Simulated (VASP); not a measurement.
# MoSeS in VASP: single point with PBEsol

Aim: the single point of MoSeS with PBEsol.

Program: VASP 6.6.1. These are calculated values, not measurements. Logs are shortened: lines on timing, memory, paths and dates and some standing lists are left out, and cuts for length are marked.

### Step 1. The cell of the first run

The cell holds a slab with vacuum, 3 atoms: a = 3.236 Å, b = 3.236 Å, c = 24.520 Å, α = 90.00°, β = 90.00°, γ = 120.00°.

### Step 2. Single point, PBEsol

Contents of INCAR:

```
PREC = Accurate
ENCUT = 400
EDIFF = 1E-6
ISMEAR = 0
SIGMA = 0.04
LREAL = False
LASPH = True
NELM = 120
ALGO = Normal
ISIF = 2
LWAVE = False
LCHARG = False
LDIPOL = True
IDIPOL = 3
DIPOL = 0.5 0.5 0.621
GGA = PS
NBANDS = 20
GGA_COMPAT = False
NELMDL = -8
```

Contents of KPOINTS:

```
regular mesh
0
Gamma
  12 12 1
```

Contents of POSCAR:

```
MoSeS
1.0
    3.2356025453      0.0000000000      0.0000000000
   -1.6178012726      2.8021140008      0.0000000000
    0.0000000000      0.0000000000     24.5200000000
S Mo Se
1 1 1
Direct
    0.3333333333      0.6666666667      0.5571017010
    0.6666666667      0.3333333333      0.6186349685
    0.3333333333      0.6666666667      0.6872521763
```

Potentials or basis: VASP PAW PBE potentials, release 64 (S, Mo_sv, Se).

Command:

```console
$ cat potpaw_PBE.64/S/POTCAR potpaw_PBE.64/Mo_sv/POTCAR potpaw_PBE.64/Se/POTCAR > POTCAR
$ mpirun -np 1 vasp_std > vasp.out
```

OUTCAR:

```text
PREC = Accurate
   ENCUT = 400
   EDIFF = 1E-6
   ISMEAR = 0
   LREAL = False
   LASPH = True
   NELM = 120
   ISIF = 2
   GGA = PS
   NELMDL = -8

 ion  position               nearest neighbor table
   1  0.333  0.667  0.557-   2 2.40   2 2.40   2 2.40
   2  0.667  0.333  0.619-   1 2.40   1 2.40   1 2.40   3 2.51   3 2.51   3 2.51
   3  0.333  0.667  0.687-   2 2.51   2 2.51   2 2.51

  LATTYP: Found a hexagonal cell.
 ALAT       =     3.2356025453
 C/A-ratio  =     7.5781866458

  Lattice vectors:

 A1 = (   3.2356025453,   0.0000000000,   0.0000000000)
 A2 = (  -1.6178012726,   2.8021140008,   0.0000000000)
 A3 = (   0.0000000000,   0.0000000000,  24.5200000000)

Analysis of symmetry for initial positions (statically):
=====================================================================
 Subroutine PRICEL returns:
 Original cell was already a primitive cell.

 Routine SETGRP: Setting up the symmetry group for a
 hexagonal supercell.

 Subroutine GETGRP returns: Found  6 space group operations
 (whereof  6 operations were pure point group operations)
 out of a pool of 24 trial point group operations.

The static configuration has the point symmetry C_3v.

Analysis of symmetry for dynamics (positions and initial velocities):
=====================================================================
 Subroutine PRICEL returns:
 Original cell was already a primitive cell.

 Routine SETGRP: Setting up the symmetry group for a
 hexagonal supercell.

 Subroutine GETGRP returns: Found  6 space group operations
 (whereof  6 operations were pure point group operations)
 out of a pool of 24 trial point group operations.

The dynamic configuration has the point symmetry C_3v.

 Subroutine INISYM returns: Found  6 space group operations
 (whereof  6 operations are pure point group operations),
 and found     1 'primitive' translations

----------------------------------------------------------------------------------------

                                     Primitive cell

  volume of cell :     222.3112

  direct lattice vectors                    reciprocal lattice vectors
     3.235602545  0.000000000  0.000000000     0.309061446  0.178436709  0.000000000
    -1.617801273  2.802114001  0.000000000     0.000000000  0.356873418  0.000000000
     0.000000000  0.000000000 24.520000000     0.000000000  0.000000000  0.040783034

  length of vectors
     3.235602545  3.235602545 24.520000000     0.356873418  0.356873418  0.040783034

  position of ions in fractional coordinates (direct lattice)
     0.333333333  0.666666667  0.557101701
     0.666666667  0.333333333  0.618634968
     0.333333333  0.666666667  0.687252176
[... 81 lines left out ...]
   TEBEG  =    0.0;   TEEND  =   0.0 temperature during run
   PSTRESS=    0.0 pullay stress
   NELECT =      26.0000    total number of electrons
   NUPDOWN=      -1.0000    fix difference up-down
   EMIN   =  10.00;   EMAX   =-10.00  energy-range for DOS
   EFERMI =   0.00;   METHOD = LEGACY
   ISMEAR =     0;   SIGMA  =   0.04  broadening in eV -4-tet -1-fermi 0-gaus
   EFERMI_NEDOS =   21; number of points for ismear=-14 and -15
   IALGO  =     38    algorithm
   IMIX   =      4    mixing-type and parameters
     AMIX     =   0.40;   BMIX     =  1.00
     AMIX_MAG =   1.60;   BMIX_MAG =  1.00
  volume/ion in A,a.u.               =      74.10       500.08
  Fermi-wavevector in a.u.,A,eV,Ry     =   0.800594  1.512903  8.720657  0.640950
  Thomas-Fermi vector in A             =   1.907919
   LORBIT       =      0    0 simple, 1 ext, 2 COOP (PROOUT), +10 PAW based schemes
   GGA     = PS    functional components
   LHFCALC =     F    Hartree Fock is set to
   AEXX    =    0.0000 exact exchange contribution
   IVDW    =     0    specifies the selected vdW correction
   LEPSILON=     F    determine dielectric tensor
   LRPA    =     F    only Hartree local field effects (RPA)
 non-spin polarized calculation
 Gauss-broadening in eV      SIGMA  =   0.04
  energy-cutoff  :      400.00
  volume of cell :      222.31
 maximum number of plane-waves:      4065
 NGX is ok and might be reduce to    24
   NGX = 11   NGY = 11   NGZ = 79

 dipolmoment           0.000000      0.000000      0.000017 electrons x Angstroem

 number of electron      26.0000003 magnetization

 dipolmoment           0.000000      0.000000     -0.034906 electrons x Angstroem

 Free energy of the ion-electron system (eV)
  ---------------------------------------------------
  ext. energy  EPLUGINS =         0.00000000
  ---------------------------------------------------
  free energy    TOTEN  =       -22.47171763 eV

  energy without entropy =      -22.47171763  energy(sigma->0) =      -22.47171763

 E-fermi :  -2.2457     XC(G=0):  -3.2064

 val. band max:       -2.5833828346   @ k =   0.0000   0.0000   0.0000
 cond. band min:      -1.0650511358   @ k =   0.3333   0.3333   0.0000
 fundamental gap:      1.5183316988
 Fermi energy:        -2.2456619424

 k-point     1 :       0.0000    0.0000    0.0000
  band No.  band energies     occupation
      1     -63.3166      2.00000
      2     -37.5146      2.00000
      3     -37.3114      2.00000
      4     -37.3114      2.00000
      5     -16.9151      2.00000
      6     -15.5302      2.00000
[... 426 lines left out ...]
     19       4.5850      0.00000
     20       6.8161      0.00000

------------------------ aborting loop because EDIFF is reached ----------------------------------------

 vacuum level on the upper side and lower side of the slab       (xc-potential included)        -0.347         0.332

  FORCE on cell =-STRESS in cart. coord.  units (eV):
  Direction    XX          YY          ZZ          XY          YZ          ZX
  --------------------------------------------------------------------------------------
  -------------------------------------------------------------------------------------
  Total       -0.8351469     -0.8351469      0.1964277     -0.0000000      0.0000000      0.0000000
  in kB       -6.0188292     -6.0188292      1.4156369     -0.0000000      0.0000000      0.0000000
  external PRESSURE =      -3.5406739 kB  Pullay stress =       0.0000000 kB

 VOLUME and BASIS-vectors are now :
 -----------------------------------------------------------------------------
  energy-cutoff  :      400.00
  volume of cell :      222.31
      direct lattice vectors                 reciprocal lattice vectors
     3.235602545  0.000000000  0.000000000     0.309061446  0.178436709  0.000000000
    -1.617801273  2.802114001  0.000000000     0.000000000  0.356873418  0.000000000
     0.000000000  0.000000000 24.520000000     0.000000000  0.000000000  0.040783034

 POSITION                                       TOTAL-FORCE (eV/Angst)
 -----------------------------------------------------------------------------------
     -0.00000      1.86808     13.66013         0.000000     -0.000000     -0.090748
      1.61780      0.93404     15.16893        -0.000000      0.000000     -0.012880
     -0.00000      1.86808     16.85142         0.000000     -0.000000      0.103628
 -----------------------------------------------------------------------------------
    total drift:                               -0.000000      0.000000     -0.000252

  FREE ENERGIE OF THE ION-ELECTRON SYSTEM (eV)
  ---------------------------------------------------
  free  energy   TOTEN  =       -22.4717176265 eV

  energy  without entropy=      -22.4717176265  energy(sigma->0) =      -22.47171763

 vacuum level on the upper side and lower side of the slab         2.720         3.417
```

OSZICAR:

```text
N       E                     dE             d eps       ncg     rms          rms(c)
DAV:   1     0.125847518202E+03    0.12585E+03   -0.11933E+04  1048   0.813E+02
DAV:   2    -0.137664247280E+02   -0.13961E+03   -0.13672E+03  1044   0.196E+02
DAV:   3    -0.236510730732E+02   -0.98846E+01   -0.98121E+01  1012   0.474E+01
[... 17 lines left out ...]
DAV:  21    -0.224716564209E+02   -0.16162E-04   -0.38728E-07   740   0.326E-03    0.245E-03
DAV:  22    -0.224716996224E+02   -0.43202E-04   -0.23087E-06   784   0.527E-03    0.256E-03
DAV:  23    -0.224717057306E+02   -0.61082E-05   -0.83983E-08   700   0.136E-03    0.184E-03
DAV:  24    -0.224717166590E+02   -0.10928E-04   -0.37969E-07   672   0.173E-03    0.473E-04
DAV:  25    -0.224717176265E+02   -0.96752E-06   -0.20246E-08   588   0.647E-04
   1 F= -.22471718E+02 E0= -.22471718E+02  d E =-.172426E-34
```

stdout:

```text
POSCAR found type information on POSCAR S MoSe
 POSCAR found :  3 types and       3 ions
 scaLAPACK will be used
 -----------------------------------------------------------------------------
|                                                                             |
|                                                                             |
|     You enforced a specific xc type in the INCAR file but a different       |
|     I HOPE YOU KNOW WHAT YOU ARE DOING!                                     |
|                                                                             |
 -----------------------------------------------------------------------------

 LDA part: xc-table for (Slater+PW92), standard interpolation
 POSCAR, INCAR and KPOINTS ok, starting setup
 FFT: planning ... GRIDC
 FFT: planning ... GRID_SOFT
 FFT: planning ... GRID
 WAVECAR not read
 entering main loop
```

Wall time 2.8 min (1 thread of AMD EPYC 7R43 (Zen 3), shared host); peak memory 0.26 GiB.

What came out:

| Item | Value |
| --- | --- |
| Free energy | -22.4717 eV |
| Largest force | 0.104 eV/Å |
| Band gap on the k mesh | 1.52 eV (least direct gap 1.58 eV) |

Forces on the atoms (eV/Å):
```
S    0.000  0.000 -0.091
Mo   0.000  0.000 -0.013
Se   0.000  0.000  0.104
```

Levels at points of the mesh, in eV from the valence-band top:
```
           k point  band 9  band 10  band 11  band 12  band 13  band 14  band 15  band 16  band 17  band 18
(0.00, 0.00, 0.00)   -2.59    -1.90    -1.29    -1.29     0.00     2.84     2.84     3.21     3.21     4.86
(0.50, 0.00, 0.00)   -4.00    -3.09    -1.88    -0.81    -0.67     2.08     2.52     3.72     4.28     5.80
```

Caveat: the PAW data sets were made with another functional, which shifts forces and pressure a little.
